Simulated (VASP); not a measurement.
Wanted: the native input for a VASP 6.6.1 run.

- Task: relaxation of cell and atoms
- Functional: PBEsol
- Dispersion: D3(BJ)
- Potentials or basis: VASP PAW PBE potentials, release 64 (W_sv, S)
- Cutoff: 600 eV
- k mesh: 12 × 12 × 4
- Occupations: gaussian, width 0.01 eV
- Spin: no spin polarisation
- Target pressure: 20 GPa
- Dipole correction: no
- Further INCAR settings: ALGO = Normal; EDIFF = 1e-06; IBRION = 2; EDIFFG = -0.008; NSW = 70; ISIF = 3

The structure of WS2 lies in POSCAR:

```
WS2
1.0
    2.9783342141      0.0000000000      0.0000000000
   -1.4891671071      2.5793130904      0.0000000000
    0.0000000000      0.0000000000     10.9299070290
W S
2 4
Direct
    0.3333333333      0.6666666667      0.7500000000
    0.6666666667      0.3333333333      0.2500000000
    0.3333333333      0.6666666667      0.1086994917
    0.6666666667      0.3333333333      0.6086994917
    0.3333333333      0.6666666667      0.3913005083
    0.6666666667      0.3333333333      0.8913005083
```

One way to write it, as run:

INCAR

```
PREC = Accurate
ENCUT = 600
EDIFF = 1E-6
ISMEAR = 0
SIGMA = 0.01
LREAL = False
LASPH = True
NELM = 60
ALGO = Normal
ISIF = 3
LWAVE = False
LCHARG = False
GGA = PS
IVDW = 12
IBRION = 2
NSW = 70
EDIFFG = -0.008
PSTRESS = 200.0
```

KPOINTS

```
Automatic mesh
0
Gamma
  12 12 4
```

Potentials or basis: VASP PAW PBE potentials, release 64 (W_sv, S).

Run with:

```console
$ cat potpaw_PBE.64/W_sv/POTCAR potpaw_PBE.64/S/POTCAR > POTCAR
$ mpirun -np 1 vasp_std > vasp.out
```

It gave:

```json
{
  "Relaxed volume": "14.13 Å³/atom",
  "Relaxed cell": "a = 2.995 Å, b = 2.995 Å, c = 10.912 Å, α = 90.00°, β = 90.00°, γ = 120.00°",
  "Space group after relaxing (to 0.1 Å)": "P6_3/mmc (No. 194)",
  "Energy change on relaxing (the run minimises the enthalpy)": "-40.7 meV/atom",
  "Ionic steps": "10",
  "Pressure after relaxing": "20.0 GPa",
  "Band gap on the k mesh": "zero (bands 26 and 27 overlap by 0.02 eV)",
  "Dispersion energy per atom": "-0.489 eV"
}
```

Caveat: the cell is relaxed towards a set pressure, so the run minimises the enthalpy, not the energy; the PAW data sets were made with another functional, which shifts forces and pressure a little; spin-orbit coupling is left out, which moves the levels of the heavy elements.

Wall time 18 min on 1 thread of Intel(R) Xeon(R) 6975P-C (Granite Rapids), with other jobs on the host, peak memory 0.34 GiB.
